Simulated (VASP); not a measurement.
# NbSi (Pmma) in VASP: single point with PBE

Aim: the single point of NbSi with PBE.

Program: VASP 6.6.1. These are calculated values, not measurements. Logs are shortened: lines on timing, memory, paths and dates and some standing lists are left out, and cuts for length are marked.

## 1. The cell of the first run

The structure is orthorhombic, space group Pmma (No. 51). Conventional cell: a = 4.504 Å, b = 2.980 Å, c = 4.598 Å, α = 90.00°, β = 90.00°, γ = 90.00°. Within 3.7 Å of Nb (site symmetry mm2) lie 8 Si at 2.74 to 2.76 Å and 6 Nb at 2.83 to 3.65 Å. Si (site symmetry mm2) has 8 Nb at 2.74 to 2.76 Å and 6 Si at 2.84 to 3.65 Å within 3.7 Å.

## 2. Single point, PBE

Contents of INCAR:

```
ALGO     = Normal         # electronic algorithm
EDIFF    = 1E-6           # SCF threshold, eV
ENCUT    = 500            # plane-wave cutoff, eV
GGA      = PE             # functional
GGA_COMPAT= False        
ISIF     = 2              # what is computed and relaxed
ISMEAR   = 0              # smearing method
LASPH    = True           # aspherical terms in the spheres
LCHARG   = False          # write CHGCAR
LREAL    = False          # projectors in reciprocal space
LWAVE    = False          # write WAVECAR
NBANDS   = 25             # bands
NELM     = 120            # most SCF steps
PREC     = Accurate       # precision mode
SIGMA    = 0.1            # smearing width, eV
```

Contents of KPOINTS:

```
k-points
0
Gamma
  4 6 4
```

Contents of POSCAR:

```
NbSi
1.0
    4.5035860869      0.0000000000      0.0000000000
    0.0000000000      2.9803143222      0.0000000000
    0.0000000000      0.0000000000      4.5981992400
Nb Si
2 2
Direct
    0.7500000000      0.0000000000      0.6870000000
    0.2500000000      0.0000000000      0.3130000000
    0.7500000000      0.5000000000      0.1880000000
    0.2500000000      0.5000000000      0.8120000000
```

Potentials or basis: VASP PAW PBE potentials, release 64 (Nb_sv, Si).

Run with:

```bash
cat potpaw_PBE.64/Nb_sv/POTCAR potpaw_PBE.64/Si/POTCAR > POTCAR
mpirun -np 1 vasp_std > vasp.out
```

OUTCAR:

```text
EDIFF = 1E-6
   ENCUT = 500
   GGA = PE
   ISIF = 2
   ISMEAR = 0
   LASPH = True
   LREAL = False
   NELM = 120
   PREC = Accurate

 ion  position               nearest neighbor table
   1  0.750  0.000  0.687-   3 2.74   3 2.74   3 2.74   3 2.74   4 2.76   4 2.76   4 2.76   4 2.76
                             2 2.83   2 2.83
   2  0.250  0.000  0.313-   4 2.74   4 2.74   4 2.74   4 2.74   3 2.76   3 2.76   3 2.76   3 2.76
                             1 2.83   1 2.83
   3  0.750  0.500  0.188-   1 2.74   1 2.74   1 2.74   1 2.74   2 2.76   2 2.76   2 2.76   2 2.76
                             4 2.84   4 2.84
   4  0.250  0.500  0.812-   2 2.74   2 2.74   2 2.74   2 2.74   1 2.76   1 2.76   1 2.76   1 2.76
                             3 2.84   3 2.84

  LATTYP: Found a simple orthorhombic cell.
 ALAT       =     2.9803143222
 B/A-ratio  =     1.5111111111
 C/A-ratio  =     1.5428571429

  Lattice vectors:

 A1 = (   0.0000000000,  -2.9803143222,   0.0000000000)
 A2 = (   4.5035860869,   0.0000000000,   0.0000000000)
 A3 = (   0.0000000000,   0.0000000000,   4.5981992400)

Analysis of symmetry for initial positions (statically):
=====================================================================
 Subroutine PRICEL returns:
 Original cell was already a primitive cell.

 Routine SETGRP: Setting up the symmetry group for a
 simple orthorhombic supercell.

 Subroutine GETGRP returns: Found  8 space group operations
 (whereof  4 operations were pure point group operations)
 out of a pool of  8 trial point group operations.

The static configuration has the point symmetry C_2h.
 The point group associated with its full space group is D_2h.

Analysis of symmetry for dynamics (positions and initial velocities):
=====================================================================
 Subroutine PRICEL returns:
 Original cell was already a primitive cell.

 Routine SETGRP: Setting up the symmetry group for a
 simple orthorhombic supercell.

 Subroutine GETGRP returns: Found  8 space group operations
 (whereof  4 operations were pure point group operations)
 out of a pool of  8 trial point group operations.

The dynamic configuration has the point symmetry C_2h.
 The point group associated with its full space group is D_2h.

 Subroutine INISYM returns: Found  8 space group operations
 (whereof  4 operations are pure point group operations),
 and found     1 'primitive' translations

[... 96 lines left out ...]
   ENCUT  =  500.0 eV  36.75 Ry    6.06 a.u.   8.21  5.43  8.38*2*pi/ulx,y,z
   NELM   =    120;   NELMIN=  2; NELMDL= -5     # of ELM steps
   EDIFF  = 0.1E-05   stopping-criterion for ELM
   LREAL  =      F    real-space projection
   EDIFFG = 0.1E-04   stopping-criterion for IOM
   NSW    =      0    number of steps for IOM
   IBRION =     -1    ionic relax: 0-MD 1-quasi-New 2-CG
   NFREE  =      0    steps in history (QN), initial steepest desc. (CG)
   ISIF   =      2    stress and relaxation
   ISYM   =      2    0-nonsym 1-usesym 2-fastsym
   POTIM  = 0.5000    time-step for ionic-motion
   TEBEG  =    0.0;   TEEND  =   0.0 temperature during run
   PSTRESS=    0.0 pullay stress
   NELECT =      34.0000    total number of electrons
   NUPDOWN=      -1.0000    fix difference up-down
   EMIN   =  10.00;   EMAX   =-10.00  energy-range for DOS
   EFERMI =   0.00;   METHOD = LEGACY
   ISMEAR =     0;   SIGMA  =   0.10  broadening in eV -4-tet -1-fermi 0-gaus
   EFERMI_NEDOS =   21; number of points for ismear=-14 and -15
   IALGO  =     38    algorithm
   IMIX   =      4    mixing-type and parameters
     AMIX     =   0.40;   BMIX     =  1.00
     AMIX_MAG =   1.60;   BMIX_MAG =  1.00
  volume/ion in A,a.u.               =      15.43       104.12
  Fermi-wavevector in a.u.,A,eV,Ry     =   1.342039  2.536085 24.505015  1.801068
  Thomas-Fermi vector in A             =   2.470224
   LORBIT       =      0    0 simple, 1 ext, 2 COOP (PROOUT), +10 PAW based schemes
   GGA     = PE    functional components
   LHFCALC =     F    Hartree Fock is set to
   AEXX    =    0.0000 exact exchange contribution
   IVDW    =     0    specifies the selected vdW correction
   LEPSILON=     F    determine dielectric tensor
   LRPA    =     F    only Hartree local field effects (RPA)
 non-spin polarized calculation
 Gauss-broadening in eV      SIGMA  =   0.10
  energy-cutoff  :      500.00
  volume of cell :       61.72
 maximum number of plane-waves:      1596
 NGX is ok and might be reduce to    36

 number of electron      34.0000005 magnetization

 Free energy of the ion-electron system (eV)
  ---------------------------------------------------
  ext. energy  EPLUGINS =         0.00000000
  ---------------------------------------------------
  free energy    TOTEN  =       -32.03035826 eV

  energy without entropy =      -32.01389961  energy(sigma->0) =      -32.02212894

 E-fermi :  11.5956     XC(G=0): -12.1480

 val. band max:       11.5733210420   @ k =   0.2500   0.3333   0.2500
 cond. band min:      11.5977043104   @ k =   0.2500   0.5000   0.5000
 fundamental gap:      0.0243832684
 Fermi energy:        11.5956451829

 k-point     1 :       0.0000    0.0000    0.0000
  band No.  band energies     occupation
      1     -43.1115      2.00000
      2     -42.9854      2.00000
      3     -19.4901      2.00000
      4     -19.3992      2.00000
      5     -19.0404      2.00000
      6     -18.9076      2.00000
[... 661 lines left out ...]
     24      15.6229      0.00000
     25      18.0174      0.00000

 [... further k-points ...]

------------------------ aborting loop because EDIFF is reached ----------------------------------------

  FORCE on cell =-STRESS in cart. coord.  units (eV):
  Direction    XX          YY          ZZ          XY          YZ          ZX
  --------------------------------------------------------------------------------------
  -------------------------------------------------------------------------------------
  Total        3.5832003     -1.0719979      1.0301878      0.0000000      0.0000000      0.0000000
  in kB       93.0193603    -27.8289099     26.7435248      0.0000000      0.0000000      0.0000000
  external PRESSURE =      30.6446584 kB  Pullay stress =       0.0000000 kB

 VOLUME and BASIS-vectors are now :
 -----------------------------------------------------------------------------
  energy-cutoff  :      500.00
  volume of cell :       61.72
      direct lattice vectors                 reciprocal lattice vectors
     4.503586087  0.000000000  0.000000000     0.222045273  0.000000000  0.000000000
     0.000000000  2.980314322  0.000000000     0.000000000  0.335535078  0.000000000
     0.000000000  0.000000000  4.598199240     0.000000000  0.000000000  0.217476440

 POSITION                                       TOTAL-FORCE (eV/Angst)
 -----------------------------------------------------------------------------------
      3.37769      0.00000      3.15896         0.000000      0.000000      1.102543
      1.12590      0.00000      1.43924        -0.000000      0.000000     -1.102543
      3.37769      1.49016      0.86446         0.000000      0.000000     -0.167444
      1.12590      1.49016      3.73374         0.000000     -0.000000      0.167444
 -----------------------------------------------------------------------------------
    total drift:                                0.000000      0.000000      0.000000

  FREE ENERGIE OF THE ION-ELECTRON SYSTEM (eV)
  ---------------------------------------------------
  free  energy   TOTEN  =       -32.0303582610 eV

  energy  without entropy=      -32.0138996122  energy(sigma->0) =      -32.02212894
```

OSZICAR:

```text
N       E                     dE             d eps       ncg     rms          rms(c)
DAV:   1     0.315920938112E+03    0.31592E+03   -0.17383E+04  1800   0.131E+03
DAV:   2    -0.678253151698E+01   -0.32270E+03   -0.31094E+03  2111   0.488E+02
DAV:   3    -0.323835906302E+02   -0.25601E+02   -0.24783E+02  3528   0.958E+01
DAV:   4    -0.333867493912E+02   -0.10032E+01   -0.99635E+00  2440   0.173E+01
DAV:   5    -0.334528484262E+02   -0.66099E-01   -0.66032E-01  3304   0.467E+00    0.118E+01
DAV:   6    -0.320873402601E+02    0.13655E+01   -0.56382E+00  2736   0.161E+01    0.408E+00
DAV:   7    -0.320353963360E+02    0.51944E-01   -0.48874E-01  2584   0.397E+00    0.244E+00
DAV:   8    -0.320289943859E+02    0.64020E-02   -0.74754E-02  2951   0.216E+00    0.753E-01
DAV:   9    -0.320299484783E+02   -0.95409E-03   -0.91717E-03  2709   0.855E-01    0.285E-01
DAV:  10    -0.320303668198E+02   -0.41834E-03   -0.17878E-03  2814   0.334E-01    0.866E-02
DAV:  11    -0.320303577788E+02    0.90411E-05   -0.80666E-05  2718   0.821E-02    0.226E-02
DAV:  12    -0.320303582610E+02   -0.48225E-06   -0.77549E-06  2743   0.281E-02
   1 F= -.32030358E+02 E0= -.32022129E+02  d E =-.164586E-01
```

It took 39 s on 1 thread of Intel Xeon 8481C, shared host; peak memory 0.2 GiB.

Results:

| Property | Result |
| --- | --- |
| Free energy | -32.0304 eV |
| Pressure | 3.1 GPa |
| Largest force | 1.103 eV/Å |
| Band gap on the k mesh | zero (bands 17 and 18 overlap by 2.22 eV) |

Forces in eV/Å, atoms in the order of the input:
```
Nb   0.000  0.000  1.103
Nb   0.000  0.000 -1.103
Si   0.000  0.000 -0.167
Si   0.000  0.000  0.167
```

Levels at points of the mesh, in eV from the Fermi level:
```
           k point  band 15  band 16  band 17  band 18  band 19  band 20
(0.00, 0.00, 0.00)    -1.81     0.53     0.77     0.91     1.25     2.14
(0.50, 0.00, 0.00)    -1.39    -1.39     0.57     0.57     1.79     1.79
(0.00, 0.50, 0.00)    -1.51    -1.41    -1.15     1.33     3.01     3.21
(0.50, 0.50, 0.00)    -0.77    -0.77     1.18     1.18     1.41     1.41
(0.00, 0.00, 0.50)    -1.57    -0.70     0.34     0.99     1.04     1.11
(0.50, 0.00, 0.50)    -1.51    -1.51    -0.28    -0.28     2.53     2.53
(0.00, 0.50, 0.50)    -1.39    -0.59    -0.23    -0.19     0.43     1.03
(0.50, 0.50, 0.50)    -1.55    -1.55     0.06     0.06     0.45     0.45
```

Caveat: the stress differs along the axes, from -3 to 9 GPa; forces of over 1 eV/Å act on the atoms, so gaps and moduli don't describe the material at rest.

The gap in the log of VASP goes by the Fermi energy; the results here count the filled bands.